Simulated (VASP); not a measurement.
# ZnHOF (Pnma) in VASP: settings compared

ZnHOF is run at these levels: PBE, r2SCAN; tasks: electric field gradients.

All numbers are computed with VASP 6.6.1; they aren't measurements. Logs are shortened: lines on timing, memory, paths and dates and some standing lists are left out, and cuts for length are marked.

## (1) The cell of the first run

Symmetry: Pnma, No. 62, orthorhombic system. Conventional cell: a = 10.228 Å, b = 3.112 Å, c = 4.716 Å, α = 90.00°, β = 90.00°, γ = 90.00°. Zn (site symmetry m) has 3 F at 2.02 to 2.05 Å and 3 O at 2.12 to 2.13 Å and 3 H at 2.68 to 2.69 Å within 2.7 Å. H (site symmetry m) has 1 O at 0.90 Å within 1.2 Å. Within 1.2 Å of O (site symmetry m) lie 1 H at 0.90 Å. Within 3.2 Å of F (site symmetry m) lie 3 Zn at 2.02 to 2.05 Å and 5 H at 2.12 to 3.18 Å and 6 O at 2.78 to 3.05 Å and 6 F at 2.98 to 3.11 Å.

## (2) Electric field gradients, PBE

INCAR reads:

```
PREC = Accurate ; ENCUT = 520
EDIFF = 1E-8 ; ISMEAR = -1
SIGMA = 0.02 ; LREAL = F
LASPH = T ; NELM = 120
ALGO = Normal ; ISIF = 2
LWAVE = F ; LCHARG = F
GGA = PE ; LEFG = T
NBANDS = 66 ; GGA_COMPAT = F
```

KPOINTS reads:

```
Automatic mesh
0
Gamma
  2 7 5
```

POSCAR reads:

```
ZnHOF
1.0
   10.2280000000      0.0000000000      0.0000000000
    0.0000000000      3.1125000000      0.0000000000
    0.0000000000      0.0000000000      4.7165000000
Zn H O F
4 4 4 4
Direct
    0.1381600000      0.7500000000      0.5313000000
    0.3618400000      0.2500000000      0.0313000000
    0.6381600000      0.7500000000      0.9687000000
    0.8618400000      0.2500000000      0.4687000000
    0.9394000000      0.7500000000      0.9029000000
    0.5606000000      0.2500000000      0.4029000000
    0.4394000000      0.7500000000      0.5971000000
    0.0606000000      0.2500000000      0.0971000000
    0.4490000000      0.7500000000      0.7870000000
    0.0510000000      0.2500000000      0.2870000000
    0.9490000000      0.7500000000      0.7130000000
    0.5510000000      0.2500000000      0.2130000000
    0.2040000000      0.2500000000      0.7740000000
    0.2960000000      0.7500000000      0.2740000000
    0.7040000000      0.2500000000      0.7260000000
    0.7960000000      0.7500000000      0.2260000000
```

Potentials or basis: VASP PAW PBE potentials, release 64 (Zn, H, O, F).

Launch:

```bash
$ cat potpaw_PBE.64/Zn/POTCAR potpaw_PBE.64/H/POTCAR potpaw_PBE.64/O/POTCAR potpaw_PBE.64/F/POTCAR > POTCAR
$ mpirun -np 1 vasp_std > vasp.out
```

OUTCAR:

```text
PREC = Accurate
   ENCUT = 520
   EDIFF = 1E-8
   ISMEAR = -1
   LREAL = F
   LASPH = T
   NELM = 120
   ISIF = 2
   GGA = PE

 ion  position               nearest neighbor table
   1  0.138  0.750  0.531-  14 2.02  13 2.05  13 2.05  11 2.12  10 2.13  10 2.13
   2  0.362  0.250  0.031-  13 2.02  14 2.05  14 2.05  12 2.12   9 2.13   9 2.13
   3  0.638  0.750  0.969-  16 2.02  15 2.05  15 2.05   9 2.12  12 2.13  12 2.13
   4  0.862  0.250  0.469-  15 2.02  16 2.05  16 2.05  10 2.12  11 2.13  11 2.13
   5  0.939  0.750  0.903-  11 0.90
   6  0.561  0.250  0.403-  12 0.90
   7  0.439  0.750  0.597-   9 0.90
   8  0.061  0.250  0.097-  10 0.90
   9  0.449  0.750  0.787-   7 0.90   3 2.12   2 2.13   2 2.13
  10  0.051  0.250  0.287-   8 0.90   4 2.12   1 2.13   1 2.13
  11  0.949  0.750  0.713-   5 0.90   1 2.12   4 2.13   4 2.13
  12  0.551  0.250  0.213-   6 0.90   2 2.12   3 2.13   3 2.13
  13  0.204  0.250  0.774-   2 2.02   1 2.05   1 2.05
  14  0.296  0.750  0.274-   1 2.02   2 2.05   2 2.05
  15  0.704  0.250  0.726-   4 2.02   3 2.05   3 2.05
  16  0.796  0.750  0.226-   3 2.02   4 2.05   4 2.05

  LATTYP: Found a simple orthorhombic cell.
 ALAT       =     3.1125000000
 B/A-ratio  =     1.5153413655
 C/A-ratio  =     3.2861044177

  Lattice vectors:

 A1 = (   0.0000000000,   3.1125000000,   0.0000000000)
 A2 = (   0.0000000000,   0.0000000000,   4.7165000000)
 A3 = (  10.2280000000,   0.0000000000,   0.0000000000)

Analysis of symmetry for initial positions (statically):
=====================================================================
 Subroutine PRICEL returns:
 Original cell was already a primitive cell.

 Routine SETGRP: Setting up the symmetry group for a
 simple orthorhombic supercell.

 Subroutine GETGRP returns: Found  8 space group operations
 (whereof  2 operations were pure point group operations)
 out of a pool of  8 trial point group operations.

The static configuration has the point symmetry S_2 .
 The point group associated with its full space group is D_2h.

Analysis of symmetry for dynamics (positions and initial velocities):
=====================================================================
 Subroutine PRICEL returns:
 Original cell was already a primitive cell.

 Routine SETGRP: Setting up the symmetry group for a
 simple orthorhombic supercell.

 Subroutine GETGRP returns: Found  8 space group operations
 (whereof  2 operations were pure point group operations)
 out of a pool of  8 trial point group operations.

The dynamic configuration has the point symmetry S_2 .
 The point group associated with its full space group is D_2h.

 Subroutine INISYM returns: Found  8 space group operations
 (whereof  2 operations are pure point group operations),
 and found     1 'primitive' translations

----------------------------------------------------------------------------------------

                                     Primitive cell

  volume of cell :     150.1481

  direct lattice vectors                    reciprocal lattice vectors
    10.228000000  0.000000000  0.000000000     0.097770825  0.000000000  0.000000000
     0.000000000  3.112500000  0.000000000     0.000000000  0.321285141  0.000000000
     0.000000000  0.000000000  4.716500000     0.000000000  0.000000000  0.212021626

  length of vectors
    10.228000000  3.112500000  4.716500000     0.097770825  0.321285141  0.212021626

  position of ions in fractional coordinates (direct lattice)
     0.138160000  0.750000000  0.531300000
     0.361840000  0.250000000  0.031300000
     0.638160000  0.750000000  0.968700000
     0.861840000  0.250000000  0.468700000
     0.939400000  0.750000000  0.902900000
     0.560600000  0.250000000  0.402900000
[... 8 lines left out ...]
     0.704000000  0.250000000  0.726000000
     0.796000000  0.750000000  0.226000000

  ion indices of the primitive-cell ions
[... 91 lines left out ...]
   NSW    =      0    number of steps for IOM
   IBRION =     -1    ionic relax: 0-MD 1-quasi-New 2-CG
   NFREE  =      0    steps in history (QN), initial steepest desc. (CG)
   ISIF   =      2    stress and relaxation
   ISYM   =      2    0-nonsym 1-usesym 2-fastsym
   POTIM  = 0.5000    time-step for ionic-motion
   TEBEG  =    0.0;   TEEND  =   0.0 temperature during run
   PSTRESS=    0.0 pullay stress
   NELECT =     104.0000    total number of electrons
   NUPDOWN=      -1.0000    fix difference up-down
   EMIN   =  10.00;   EMAX   =-10.00  energy-range for DOS
   EFERMI =   0.00;   METHOD = LEGACY
   ISMEAR =    -1;   SIGMA  =   0.02  broadening in eV -4-tet -1-fermi 0-gaus
   EFERMI_NEDOS =   21; number of points for ismear=-14 and -15
   IALGO  =     38    algorithm
   IMIX   =      4    mixing-type and parameters
     AMIX     =   0.40;   BMIX     =  1.00
     AMIX_MAG =   1.60;   BMIX_MAG =  1.00
  volume/ion in A,a.u.               =       9.38        63.33
  Fermi-wavevector in a.u.,A,eV,Ry     =   1.448480  2.737231 28.546324  2.098096
  Thomas-Fermi vector in A             =   2.566316
   LORBIT       =      0    0 simple, 1 ext, 2 COOP (PROOUT), +10 PAW based schemes
   GGA     = PE    functional components
   LHFCALC =     F    Hartree Fock is set to
   AEXX    =    0.0000 exact exchange contribution
   IVDW    =     0    specifies the selected vdW correction
   LEPSILON=     F    determine dielectric tensor
   LRPA    =     F    only Hartree local field effects (RPA)
 non-spin polarized calculation
  energy-cutoff  :      520.00
  volume of cell :      150.15
 maximum number of plane-waves:      4074
 NGX is ok and might be reduce to    80
   NGX = 39   NGY = 11   NGZ = 17

 number of electron     103.9999965 magnetization

 Free energy of the ion-electron system (eV)
  ---------------------------------------------------
  ext. energy  EPLUGINS =         0.00000000
  ---------------------------------------------------
  free energy    TOTEN  =       -69.45655112 eV

  energy without entropy =      -69.45655112  energy(sigma->0) =      -69.45655112

 E-fermi :   0.7694     XC(G=0): -10.3203

 val. band max:        0.2589304319   @ k =   0.0000   0.0000   0.0000
 cond. band min:       2.8453076650   @ k =   0.0000   0.0000   0.0000
 fundamental gap:      2.5863772331
 Fermi energy:         0.7693501110

 k-point     1 :       0.0000    0.0000    0.0000
  band No.  band energies     occupation
      1     -22.6543      2.00000
      2     -22.6337      2.00000
      3     -22.3067      2.00000
      4     -22.3006      2.00000
      5     -18.5290      2.00000
      6     -18.4736      2.00000
[... 1597 lines left out ...]
     63      11.3602      0.00000
     64      11.3602      0.00000
 [bands above 64 left out]

------------------------ aborting loop because EDIFF is reached ----------------------------------------

  FORCE on cell =-STRESS in cart. coord.  units (eV):
  Direction    XX          YY          ZZ          XY          YZ          ZX
  --------------------------------------------------------------------------------------
  -------------------------------------------------------------------------------------
  Total        3.7187171      6.0858527     19.9694447      0.0000000     -0.0000000      0.0000000
  in kB       39.6811090     64.9399726    213.0868513      0.0000000     -0.0000000      0.0000000
  external PRESSURE =     105.9026443 kB  Pullay stress =       0.0000000 kB

 VOLUME and BASIS-vectors are now :
 -----------------------------------------------------------------------------
  energy-cutoff  :      520.00
  volume of cell :      150.15
      direct lattice vectors                 reciprocal lattice vectors
    10.228000000  0.000000000  0.000000000     0.097770825  0.000000000  0.000000000
     0.000000000  3.112500000  0.000000000     0.000000000  0.321285141  0.000000000
     0.000000000  0.000000000  4.716500000     0.000000000  0.000000000  0.212021626

 POSITION                                       TOTAL-FORCE (eV/Angst)
 -----------------------------------------------------------------------------------
      1.41310      2.33437      2.50588        -1.369763      0.000000     -0.594422
      3.70090      0.77812      0.14763         1.369763      0.000000     -0.594422
      6.52710      2.33437      4.56887        -1.369763     -0.000000      0.594422
      8.81490      0.77812      2.21062         1.369763     -0.000000      0.594422
      9.60818      2.33437      4.25853        -0.744999     -0.000000      4.517364
      5.73382      0.77812      1.90028         0.744999     -0.000000      4.517364
[... 8 lines left out ...]
      7.20051      0.77812      3.42418        -0.139211     -0.000000     -0.145029
      8.14149      2.33437      1.06593         0.139211     -0.000000     -0.145029
 -----------------------------------------------------------------------------------
    total drift:                                0.000000     -0.000000     -0.000000

  FREE ENERGIE OF THE ION-ELECTRON SYSTEM (eV)
  ---------------------------------------------------
  free  energy   TOTEN  =       -69.4565511203 eV

  energy  without entropy=      -69.4565511203  energy(sigma->0) =      -69.45655112

 Electric field gradients (V/A^2)
---------------------------------------------------------------------
 ion       V_xx      V_yy      V_zz      V_xy      V_xz      V_yz
---------------------------------------------------------------------
   1      -2.770    -6.316     9.086     0.000     8.545    -0.000
   2      -2.770    -6.316     9.086     0.000    -8.545     0.000
   3      -2.770    -6.316     9.086    -0.000    -8.545    -0.000
   4      -2.770    -6.316     9.086     0.000     8.545    -0.000
   5     -32.721   -34.248    66.969    -0.000   -10.759    -0.000
   6     -32.721   -34.248    66.969    -0.000    10.759    -0.000
[... 8 lines left out ...]
  15     -21.578    24.117    -2.539     0.000   -59.634     0.000
  16     -21.578    24.117    -2.539     0.000    59.634    -0.000
---------------------------------------------------------------------

 Electric field gradients after diagonalization (V/A^2)
 (convention: |V_zz| > |V_xx| > |V_yy|)
----------------------------------------------------------------------
 ion       V_xx      V_yy      V_zz     asymmetry (V_yy - V_xx)/ V_zz
----------------------------------------------------------------------
   1      -7.242    -6.316    13.558       0.068
   2      -7.242    -6.316    13.558       0.068
   3      -7.242    -6.316    13.558       0.068
   4      -7.242    -6.316    13.558       0.068
   5     -34.248   -33.869    68.117       0.006
   6     -34.248   -33.869    68.117       0.006
[... 8 lines left out ...]
  15      48.330    24.117   -72.447       0.334
  16      48.330    24.117   -72.447       0.334
----------------------------------------------------------------------

           NMR quadrupolar parameters

 Cq : quadrupolar parameter    Cq=e*Q*V_zz/h
 eta: asymmetry parameters     (V_yy - V_xx)/ V_zz
 Q  : nuclear electric quadrupole moment in mb (millibarn)
----------------------------------------------------------------------
 ion       Cq(MHz)       eta       Q (mb)
----------------------------------------------------------------------
   1       0.033       0.068       1.000
   2       0.033       0.068       1.000
   3       0.033       0.068       1.000
   4       0.033       0.068       1.000
   5       0.165       0.006       1.000
   6       0.165       0.006       1.000
[... 8 lines left out ...]
  15      -0.175       0.334       1.000
  16      -0.175       0.334       1.000
----------------------------------------------------------------------
```

Run time: 8.7 min. Hardware: 1 thread of Intel Xeon 8259CL, shared host; peak memory 0.36 GiB.

What came out:

```
Free energy                             : -69.4566 eV
Pressure                                : 10.6 GPa
Largest force                           : 4.858 eV/Å
Band gap on the k mesh                  : 2.59 eV
Largest electric field gradient by atom : Zn +13.6; H +68.1; O +94.3; F -72.4 V/Å²
```

Forces in eV/Å, atoms in the order of the input:
```
Zn  -1.370  0.000 -0.594
Zn   1.370  0.000 -0.594
Zn  -1.370  0.000  0.594
Zn   1.370  0.000  0.594
H   -0.745  0.000  4.517
H    0.745  0.000  4.517
H   -0.745  0.000 -4.517
H    0.745  0.000 -4.517
O    0.658  0.000  4.814
O   -0.658  0.000  4.814
O    0.658  0.000 -4.814
O   -0.658  0.000 -4.814
F   -0.139  0.000  0.145
F    0.139  0.000  0.145
F   -0.139  0.000 -0.145
F    0.139  0.000 -0.145
```

Electric field gradients, principal values (V/Å²):
```tsv
atom	least	middle	greatest (by size)
1 Zn	-6.316	-7.242	13.558
2 Zn	-6.316	-7.242	13.558
3 Zn	-6.316	-7.242	13.558
4 Zn	-6.316	-7.242	13.558
5 H	-33.869	-34.248	68.117
6 H	-33.869	-34.248	68.117
7 H	-33.869	-34.248	68.117
8 H	-33.869	-34.248	68.117
9 O	-34.147	-60.200	94.347
10 O	-34.147	-60.200	94.347
11 O	-34.147	-60.200	94.347
12 O	-34.147	-60.200	94.347
13 F	24.117	48.330	-72.447
14 F	24.117	48.330	-72.447
15 F	24.117	48.330	-72.447
16 F	24.117	48.330	-72.447
```

Caveat: the stress differs along the axes, from 4 to 21 GPa; without QUAD_EFG the Cq values of the log hold for a quadrupole moment of 1 mb, not for the nuclei; forces of over 1 eV/Å act on the atoms, so gaps and moduli don't describe the material at rest.

(Continued in part 2 of 2.)
